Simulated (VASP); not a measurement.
The system is ZrC.

```
Zr C
1.0
     0.00000    2.36500    2.36500
     2.36500    0.00000    2.36500
     2.36500    2.36500    0.00000
Zr C
1 1
Direct
  0.50000 0.50000 0.50000
  0.00000 0.00000 0.00000
```

| Property | Result |
| --- | --- |
| Program | VASP 6.6.1 |
| Task | relaxation of cell and atoms |
| Functional | PBEsol |
| Potentials or basis | VASP PAW PBE potentials, release 64 (Zr_sv, C) |
| Cutoff | 600 eV |
| k mesh | 10 × 10 × 10 |
| Occupations | fermi-dirac, width 0.05 eV |
| Spin | no spin polarisation |

At the start: pressure -8.2 GPa; volume 13.23 Å³/atom.

Task: Where does the relaxation end?

Result: Over 4 steps the energy falls by 13.0 meV/atom and the volume is 12.74 Å³/atom (-3.7 %); space group Fm-3m (No. 225, to 0.1 Å) before and after.

Step by step:
| step | energy change (eV) | largest force (eV/Å) | pressure (GPa) | volume (Å³) |
| --- | --- | --- | --- | --- |
| 1 | 0.0000 | 0.0000 | -8.23 | 26.46 |
| 2 | 0.0498 | 0.0000 | 16.63 | 23.94 |
| 3 | -0.0260 | 0.0000 | -0.16 | 25.49 |
| 4 | -0.0260 | 0.0000 | 0.02 | 25.48 |

Final structure:
```
CELL_PARAMETERS angstrom
0.00000 2.33541 2.33541
2.33541 0.00000 2.33541
2.33541 2.33541 0.00000
ATOMIC_POSITIONS crystal
Zr 0.50000 0.50000 0.50000
C 0.00000 0.00000 0.00000
```

Caveat: the PAW data sets were made with another functional, which shifts forces and pressure a little.

Run time: the PBEsol cell relaxation behind this (2 atoms in its input) needed 82 s of wall time on one MPI rank of Intel Xeon 8259CL. The command was `mpirun -np 1 vasp_std > vasp.out`. The host was shared with other jobs, which can slow a run.
